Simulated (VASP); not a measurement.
# CaO (Fm-3m) in VASP: further runs

CaO is run at these levels: PBEsol; tasks: single point.

All numbers are computed with VASP 6.6.1; they aren't measurements. Logs are shortened: lines on timing, memory, paths and dates and some standing lists are left out, and cuts for length are marked.

## (1) The cell of the first run

It takes space group Fm-3m (No. 225, cubic). The conventional cell has a = 4.767 Å, b = 4.767 Å, c = 4.767 Å, α = 90.00°, β = 90.00°, γ = 90.00°. Ca (site symmetry m-3m) has 6 O at 2.38 Å within 3.1 Å. O (site symmetry m-3m) has 6 Ca at 2.38 Å within 3.1 Å.

## (2) Single point, PBEsol

The input, INCAR:

```
ALGO = Normal
EDIFF = 1E-6
ENCUT = 600
GGA = PS
GGA_COMPAT = False
ISIF = 2
ISMEAR = 0
LASPH = True
LCHARG = True
LELF = True
LREAL = False
LVHAR = True
LWAVE = False
NBANDS = 15
NELM = 120
PREC = Accurate
SIGMA = 0.02
```

The input, KPOINTS:

```
k-points
0
Gamma
  8 8 8
```

The input, POSCAR:

```
CaO
1.0
    0.0000000000      2.3833343076      2.3833343076
    2.3833343076      0.0000000000      2.3833343076
    2.3833343076      2.3833343076      0.0000000000
Ca O
1 1
Direct
    0.0000000000      0.0000000000      0.0000000000
    0.5000000000      0.5000000000      0.5000000000
```

Potentials or basis: VASP PAW PBE potentials, release 64 (Ca_sv, O).

The run is started by

```sh
$ cat potpaw_PBE.64/Ca_sv/POTCAR potpaw_PBE.64/O/POTCAR > POTCAR
$ mpirun -np 1 vasp_std > vasp.out
```

OUTCAR:

```text
EDIFF = 1E-6
   ENCUT = 600
   GGA = PS
   ISIF = 2
   ISMEAR = 0
   LASPH = True
   LREAL = False
   NELM = 120
   PREC = Accurate

 ion  position               nearest neighbor table
   1  0.000  0.000  0.000-   2 2.38   2 2.38   2 2.38   2 2.38   2 2.38   2 2.38
   2  0.500  0.500  0.500-   1 2.38   1 2.38   1 2.38   1 2.38   1 2.38   1 2.38

  LATTYP: Found a face centered cubic cell.
 ALAT       =     4.7666686152

  Lattice vectors:

 A1 = (   0.0000000000,   2.3833343076,   2.3833343076)
 A2 = (   2.3833343076,   0.0000000000,   2.3833343076)
 A3 = (   2.3833343076,   2.3833343076,   0.0000000000)

Analysis of symmetry for initial positions (statically):
=====================================================================
 Subroutine PRICEL returns:
 Original cell was already a primitive cell.

 Routine SETGRP: Setting up the symmetry group for a
 face centered cubic supercell.

 Subroutine GETGRP returns: Found 48 space group operations
 (whereof 48 operations were pure point group operations)
 out of a pool of 48 trial point group operations.

The static configuration has the point symmetry O_h .

Analysis of symmetry for dynamics (positions and initial velocities):
=====================================================================
 Subroutine PRICEL returns:
 Original cell was already a primitive cell.

 Routine SETGRP: Setting up the symmetry group for a
 face centered cubic supercell.

 Subroutine GETGRP returns: Found 48 space group operations
 (whereof 48 operations were pure point group operations)
 out of a pool of 48 trial point group operations.

The dynamic configuration has the point symmetry O_h .

 Subroutine INISYM returns: Found 48 space group operations
 (whereof 48 operations are pure point group operations),
 and found     1 'primitive' translations

----------------------------------------------------------------------------------------

                                     Primitive cell

  volume of cell :      27.0760

  direct lattice vectors                    reciprocal lattice vectors
     0.000000000  2.383334308  2.383334308    -0.209790124  0.209790124  0.209790124
     2.383334308  0.000000000  2.383334308     0.209790124 -0.209790124  0.209790124
     2.383334308  2.383334308  0.000000000     0.209790124  0.209790124 -0.209790124

  length of vectors
     3.370543701  3.370543701  3.370543701     0.363367154  0.363367154  0.363367154

  position of ions in fractional coordinates (direct lattice)
     0.000000000  0.000000000  0.000000000
     0.500000000  0.500000000  0.500000000

  ion indices of the primitive-cell ions
   primitive index   ion index
                 1           1
[... 87 lines left out ...]
   EFERMI =   0.00;   METHOD = LEGACY
   ISMEAR =     0;   SIGMA  =   0.02  broadening in eV -4-tet -1-fermi 0-gaus
   EFERMI_NEDOS =   21; number of points for ismear=-14 and -15
   IALGO  =     38    algorithm
   IMIX   =      4    mixing-type and parameters
     AMIX     =   0.40;   BMIX     =  1.00
     AMIX_MAG =   1.60;   BMIX_MAG =  1.00
  volume/ion in A,a.u.               =      13.54        91.36
  Fermi-wavevector in a.u.,A,eV,Ry     =   1.373788  2.596084 25.678204  1.887295
  Thomas-Fermi vector in A             =   2.499274
   LORBIT       =      0    0 simple, 1 ext, 2 COOP (PROOUT), +10 PAW based schemes
   GGA     = PS    functional components
   LHFCALC =     F    Hartree Fock is set to
   AEXX    =    0.0000 exact exchange contribution
   IVDW    =     0    specifies the selected vdW correction
   LEPSILON=     F    determine dielectric tensor
   LRPA    =     F    only Hartree local field effects (RPA)
 non-spin polarized calculation
 Gauss-broadening in eV      SIGMA  =   0.02
  energy-cutoff  :      600.00
  volume of cell :       27.08
 maximum number of plane-waves:       934
   NGX = 13   NGY = 13   NGZ = 13

 number of electron      15.9999997 magnetization

 Free energy of the ion-electron system (eV)
  ---------------------------------------------------
  ext. energy  EPLUGINS =         0.00000000
  ---------------------------------------------------
  free energy    TOTEN  =       -13.41319652 eV

  energy without entropy =      -13.41319652  energy(sigma->0) =      -13.41319652

 E-fermi :   2.5642     XC(G=0): -10.8603

 val. band max:        2.3368473728   @ k =   0.0000   0.0000   0.0000
 cond. band min:       5.8587743102   @ k =   0.5000   0.5000   0.0000
 fundamental gap:      3.5219269374
 Fermi energy:         2.5642306797

 k-point     1 :       0.0000    0.0000    0.0000
  band No.  band energies     occupation
      1     -34.9498      2.00000
      2     -15.7717      2.00000
      3     -15.7717      2.00000
      4     -15.7717      2.00000
      5     -13.1564      2.00000
      6       2.3368      2.00000
      7       2.3368      2.00000
      8       2.3368      2.00000
      9       7.1029      0.00000
     10       8.5877      0.00000
     11       8.5877      0.00000
     12       8.5877      0.00000
     13      10.1691      0.00000
     14      10.1691      0.00000
[... 401 lines left out ...]
      2     -16.7903      2.00000
      3     -16.0410      2.00000
      4     -15.9126      2.00000
      5     -12.1255      2.00000
      6       0.2038      2.00000
      7       1.1662      2.00000
      8       1.2302      2.00000
      9       9.1383      0.00000
     10       9.2018      0.00000
     11      11.2690      0.00000
     12      11.4720      0.00000
     13      12.7953      0.00000
     14      14.4456      0.00000
     15      16.4131      0.00000

 [... further k-points ...]

------------------------ aborting loop because EDIFF is reached ----------------------------------------

  FORCE on cell =-STRESS in cart. coord.  units (eV):
  Direction    XX          YY          ZZ          XY          YZ          ZX
  --------------------------------------------------------------------------------------
  -------------------------------------------------------------------------------------
  Total        0.0951691      0.0951691      0.0951691      0.0000000     -0.0000000      0.0000000
  in kB        5.6314707      5.6314707      5.6314707      0.0000000     -0.0000000      0.0000000
  external PRESSURE =       5.6314707 kB  Pullay stress =       0.0000000 kB

 VOLUME and BASIS-vectors are now :
 -----------------------------------------------------------------------------
  energy-cutoff  :      600.00
  volume of cell :       27.08
      direct lattice vectors                 reciprocal lattice vectors
     0.000000000  2.383334308  2.383334308    -0.209790124  0.209790124  0.209790124
     2.383334308  0.000000000  2.383334308     0.209790124 -0.209790124  0.209790124
     2.383334308  2.383334308  0.000000000     0.209790124  0.209790124 -0.209790124

 POSITION                                       TOTAL-FORCE (eV/Angst)
 -----------------------------------------------------------------------------------
      0.00000      0.00000      0.00000         0.000000      0.000000      0.000000
      2.38333      2.38333      2.38333         0.000000      0.000000      0.000000
 -----------------------------------------------------------------------------------
    total drift:                                0.000000      0.000000      0.000000

  FREE ENERGIE OF THE ION-ELECTRON SYSTEM (eV)
  ---------------------------------------------------
  free  energy   TOTEN  =       -13.4131965204 eV

  energy  without entropy=      -13.4131965204  energy(sigma->0) =      -13.41319652
```

stdout:

```text
POSCAR found type information on POSCAR CaO
 POSCAR found :  2 types and       2 ions
 scaLAPACK will be used
 -----------------------------------------------------------------------------
|                                                                             |
|                                                                             |
|     You enforced a specific xc type in the INCAR file but a different       |
|     I HOPE YOU KNOW WHAT YOU ARE DOING!                                     |
|                                                                             |
 -----------------------------------------------------------------------------

 LDA part: xc-table for (Slater+PW92), standard interpolation
 POSCAR, INCAR and KPOINTS ok, starting setup
 FFT: planning ... GRIDC
 FFT: planning ... GRID_SOFT
 FFT: planning ... GRID
 WAVECAR not read
 entering main loop
```

It took 14 s on 1 thread of AMD EPYC 7R43 (Zen 3), shared host; peak memory 0.13 GiB.

Results:

| Quantity | Value |
| --- | --- |
| Free energy | -13.4132 eV |
| Pressure | 0.6 GPa |
| Band gap on the k mesh | 3.52 eV (least direct gap 3.89 eV) |

Levels at points of the mesh, in eV from the valence-band top:
```
           k point  band 5  band 6  band 7  band 8  band 9  band 10  band 11  band 12
(0.00, 0.00, 0.00)  -15.49    0.00    0.00    0.00    4.77     6.25     6.25     6.25
(0.50, 0.00, 0.00)  -14.14   -2.75   -1.27   -1.27    7.13     8.51     8.51     8.52
(0.50, 0.50, 0.00)  -15.25   -1.31   -0.37   -0.37    3.52     8.23     9.07     9.76
```

Caveat: the PAW data sets were made with another functional, which shifts forces and pressure a little. A k mesh can miss the band edges.

## (3) Single point, PBEsol

The input, INCAR:

```
SYSTEM = CaO
ALGO = Normal ; EDIFF = 1E-6
ENCUT = 600 ; GGA = PS
GGA_COMPAT = .False. ; ISIF = 2
ISMEAR = 0 ; LASPH = .True.
LCHARG = .False. ; LREAL = .False.
LWAVE = .False. ; NBANDS = 15
NELM = 120 ; PREC = Accurate
SIGMA = 0.02
```

The input, KPOINTS:

```
k-points
0
Gamma
  8 8 8
  0 0 0
```

POSCAR is that of step 2.

Potentials or basis: VASP PAW PBE potentials, release 64 (Ca_sv, O).

The run is started by

```sh
$ cat potpaw_PBE.64/Ca_sv/POTCAR potpaw_PBE.64/O/POTCAR > POTCAR
$ mpirun -np 1 vasp_std > vasp.out
```

OUTCAR:

```text
SYSTEM = CaO
   EDIFF = 1E-6
   ENCUT = 600
   GGA = PS
   ISIF = 2
   ISMEAR = 0
   LASPH = .True.
   LREAL = .False.
   NELM = 120
   PREC = Accurate

 ion  position               nearest neighbor table
   1  0.000  0.000  0.000-   2 2.38   2 2.38   2 2.38   2 2.38   2 2.38   2 2.38
   2  0.500  0.500  0.500-   1 2.38   1 2.38   1 2.38   1 2.38   1 2.38   1 2.38

  LATTYP: Found a face centered cubic cell.
 ALAT       =     4.7666686152

  Lattice vectors:

[... 620 lines left out ...]

  FORCE on cell =-STRESS in cart. coord.  units (eV):
  Direction    XX          YY          ZZ          XY          YZ          ZX
  --------------------------------------------------------------------------------------
  -------------------------------------------------------------------------------------
  Total        0.0951691      0.0951691      0.0951691      0.0000000     -0.0000000      0.0000000
  in kB        5.6314707      5.6314707      5.6314707      0.0000000     -0.0000000      0.0000000
  external PRESSURE =       5.6314707 kB  Pullay stress =       0.0000000 kB

 VOLUME and BASIS-vectors are now :
 -----------------------------------------------------------------------------
  energy-cutoff  :      600.00
  volume of cell :       27.08
      direct lattice vectors                 reciprocal lattice vectors
     0.000000000  2.383334308  2.383334308    -0.209790124  0.209790124  0.209790124
     2.383334308  0.000000000  2.383334308     0.209790124 -0.209790124  0.209790124
     2.383334308  2.383334308  0.000000000     0.209790124  0.209790124 -0.209790124

 POSITION                                       TOTAL-FORCE (eV/Angst)
 -----------------------------------------------------------------------------------
      0.00000      0.00000      0.00000         0.000000      0.000000      0.000000
      2.38333      2.38333      2.38333         0.000000      0.000000      0.000000
 -----------------------------------------------------------------------------------
    total drift:                                0.000000      0.000000      0.000000

  FREE ENERGIE OF THE ION-ELECTRON SYSTEM (eV)
  ---------------------------------------------------
  free  energy   TOTEN  =       -13.4131965204 eV

  energy  without entropy=      -13.4131965204  energy(sigma->0) =      -13.41319652
```

It took 12 s on 1 thread of AMD EPYC 7R43 (Zen 3), shared host; peak memory 0.13 GiB.

Results:

* Free energy: -13.4132 eV
* Pressure: 0.6 GPa
* Band gap on the k mesh: 3.52 eV (least direct gap 3.89 eV)

Levels at points of the mesh, in eV from the valence-band top:
```
           k point  band 6  band 7  band 8  band 9  band 10  band 11
(0.00, 0.00, 0.00)    0.00    0.00    0.00    4.77     6.25     6.25
(0.50, 0.00, 0.00)   -2.75   -1.27   -1.27    7.13     8.51     8.51
(0.50, 0.50, 0.00)   -1.31   -0.37   -0.37    3.52     8.23     9.07
```

Caveat: the PAW data sets were made with another functional, which shifts forces and pressure a little. A k mesh can miss the band edges.
